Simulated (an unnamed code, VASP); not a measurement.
Sb2Pt: VASP beside the unnamed code

```
Sb Pt
1.0
     5.36426    0.00000    0.00000
     0.00000    6.56249    0.00000
     0.00000    0.00000    4.16067
Sb Pt
4 2
Cartesian
  1.1588 2.4239 0.0000
  4.2055 4.1386 0.0000
  3.8409 0.8574 2.0803
  1.5234 5.7051 2.0803
  0.0000 0.0000 0.0000
  2.6821 3.2812 2.0803
```

Change from the starting cell: species swapped into the As2Ru type (Pnnm, No. 58).

Alike in both runs: functional PBE; k mesh 6 × 6 × 8; occupations gaussian, width 0.1 eV; no spin polarisation.

The unnamed code relaxed the structure, and its values are those at the end. VASP's run is a single point on that final structure, the one shown.

|  | VASP | unnamed code |
| --- | --- | --- |
| version | VASP 6.6.1 | unnamed code |
| potentials or method | VASP PAW PBE potentials, release 64 (Sb, Pt) | scalar-relativistic, plane waves, PAW |
| plane-wave cutoff (eV) | 520 | 420 |
| valence electrons in the cell | 40 | 96 |

VASP gave:

| Item | Value |
| --- | --- |
| gap on the k mesh at the Fermi level (eV) | none |
| pressure (GPa) | -0.3 |
| rms of the force components (eV/Å) | 0.015 |

**Question.** Which values does the unnamed code return?

**Answer.** gap on the k mesh at the Fermi level (eV): none; pressure (GPa): 0.0; rms of the force components (eV/Å): 0.004.

A gap of «none» marks a metal or a gap that the smearing closes. The functional is the same, so the differences come from potentials, cutoffs and numerics. VASP's potentials hold 40 valence electrons a cell and the unnamed code's 96, so a difference there can come from the potentials and not from the codes.

Neither program's run includes spin-orbit coupling.

Time and hardware:

|  | VASP | unnamed code |
| --- | --- | --- |
| wall time | not given | 169 s |
| run on | 1 core | 1 thread |
| processor | Intel Xeon 6975P-C (Granite Rapids) | Arm Neoverse V2 |
| launch command | `mpirun -np 1 vasp_std > vasp.out` | `dft run input.yaml --threads 1 --pin off --max-ram 2560MiB --backend cpu --events-out ev --progress --plain --runs-dir out` |

Each time is that of a single run on a host shared with other jobs, which can slow it. The unnamed code's time covers its whole relaxation, of 4 steps. The unnamed code was a development build.
